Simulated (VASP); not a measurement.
A run of VASP 6.6.1 is set up as follows.

INCAR

```
PREC = Accurate
ENCUT = 600
EDIFF = 1E-6
ISMEAR = 0
SIGMA = 0.1
LREAL = False
LASPH = True
NELM = 120
ALGO = Normal
ISIF = 2
LWAVE = False
LCHARG = False
GGA = PE
NBANDS = 18
GGA_COMPAT = False
```

The input KPOINTS:

```
regular mesh
0
Gamma
  6 6 4
```

Contents of POSCAR:

```
SiHC
1.0
    3.0217762682     -1.5791834301      0.0000000000
    3.0217762682      1.5791834301      0.0000000000
   -1.2422200439      0.0000000000      5.3179844171
Si H C
2 2 2
Direct
    0.0589823970      0.0589823970      0.1255779217
    0.7183605488      0.7183605488      0.6796477599
    0.3584357547      0.3584357547      0.4393531823
    0.9699630592      0.9699630592      0.7474098370
    0.7071504993      0.7071504993      0.0258246301
    0.1871101064      0.1871101064      0.4821866691
```

Potentials or basis: VASP PAW PBE potentials, release 64 (Si, H, C).

The run is started by

```sh
$ cat potpaw_PBE.64/Si/POTCAR potpaw_PBE.64/H/POTCAR potpaw_PBE.64/C/POTCAR > POTCAR
$ mpirun -np 1 vasp_std > vasp.out
```

Q: What does it give for the pressure?

A: -0.1 GPa.

Q: What does it give for the band gap on the k mesh?

A: 2.36 eV (least direct gap 3.25 eV).

Q: Predict the largest force.

A: 0.032 eV/Å.

Stress tensor (GPa, compression positive):
```
-0.09  0.00 -0.08
 0.00 -0.07  0.00
-0.08  0.00 -0.12
```

A k mesh can miss the band edges.

The PBE single point behind this (6 atoms in its input) took 63 s on one MPI rank of Intel Xeon 8481C. The host was shared with other jobs.
